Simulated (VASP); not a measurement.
Ge, 1 atom in the cell. Symmetry: Pm-3m, No. 221, cubic system. The conventional cell has a = 2.712 Å, b = 2.712 Å, c = 2.712 Å, α = 90.00°, β = 90.00°, γ = 90.00°. Within 3.6 Å of Ge (site symmetry m-3m) lie 6 Ge at 2.71 Å. This isn't the form of Ge at room conditions, which is diamond.

```yaml
Program: VASP 6.6.1
Task: single point
Functional: r2SCAN
Potentials_or_basis: VASP PAW PBE potentials, release 64 (Ge_d)
Cutoff: 550 eV
k_mesh: 13 × 13 × 13
Occupations: fermi-dirac, width 0.05 eV
Spin: no spin polarisation
Dipole_correction: no
Further_INCAR_settings: ALGO = Normal; EDIFF = 1e-06; NBANDS = 13
```

Potentials or basis: VASP PAW PBE potentials, release 64 (Ge_d).

Launch:

```bash
$ cat potpaw_PBE.64/Ge_d/POTCAR > POTCAR
$ cp INCAR.step1 INCAR
$ mpirun -np 1 vasp_std > vasp.out
$ cp INCAR.step2 INCAR
$ mpirun -np 1 vasp_std > vasp.out
```

Hardware: 1 thread of Intel Xeon 8481C (shared host).

Task: Estimate the wall time of this run.

Result: Run time: 57 s on 1 thread of Intel Xeon 8481C, on a shared host, peak memory 0.16 GiB. Counts: k points 84.
